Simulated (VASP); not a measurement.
Input of a VASP 6.6.1 run:

File INCAR:

```
SYSTEM = In2As2H
ALGO = Normal ; DIPOL = 0.5 0.5 0.487
EDIFF = 1E-6 ; ENCUT = 400
GGA = CA ; GGA_COMPAT = .FALSE.
IDIPOL = 3 ; ISIF = 2
ISMEAR = 1 ; LASPH = .TRUE.
LCHARG = .FALSE. ; LDIPOL = .TRUE.
LREAL = .FALSE. ; LWAVE = .FALSE.
NBANDS = 26 ; NELM = 120
NELMDL = -8 ; PREC = Accurate
SIGMA = 0.1
```

The input KPOINTS:

```
k-points
0
G
  4 4 1
  0 0 0
```

File POSCAR:

```
In2As2H
1.0
    4.2680965312      0.0000000000      0.0000000000
    2.1340482656      3.6962800219      0.0000000000
    0.0000000000      0.0000000000     19.3561077810
In As H
2 2 1
Direct
    0.0000000000      0.0000000000      0.3564766263
    0.3333333333      0.3333333333      0.5365172762
    0.3333333333      0.3333333333      0.4014867888
    0.6666666667      0.6666666667      0.5815274387
    1.0000000000      1.0000000000      0.5585275081
```

Potentials or basis: VASP PAW LDA potentials, release 64 (In_d, As, H).

The run is started by

```console
$ cat potpaw_LDA.64/In_d/POTCAR potpaw_LDA.64/As/POTCAR potpaw_LDA.64/H/POTCAR > POTCAR
$ mpirun -np 1 vasp_std > vasp.out
```

(1) What does it give for the band gap on the k mesh?

(2) Predict the largest force.

Results:

(1) zero (an odd number of electrons rules out a gap without spin polarisation).

(2) 0.855 eV/Å.

Caveat: the k points lie up to 0.42 Å⁻¹ apart, too coarse for converged energies and pressures of a metal; spin-orbit coupling is left out, which moves the levels of the heavy elements; an odd number of electrons without spin polarisation forces a metal; a magnetic or distorted state may lie lower.

Timing: the LDA single point behind this (5 atoms in its input) took 52 s (wall time) on one MPI rank of Intel Xeon (Emerald Rapids). The host was shared with other jobs, which can slow a run.
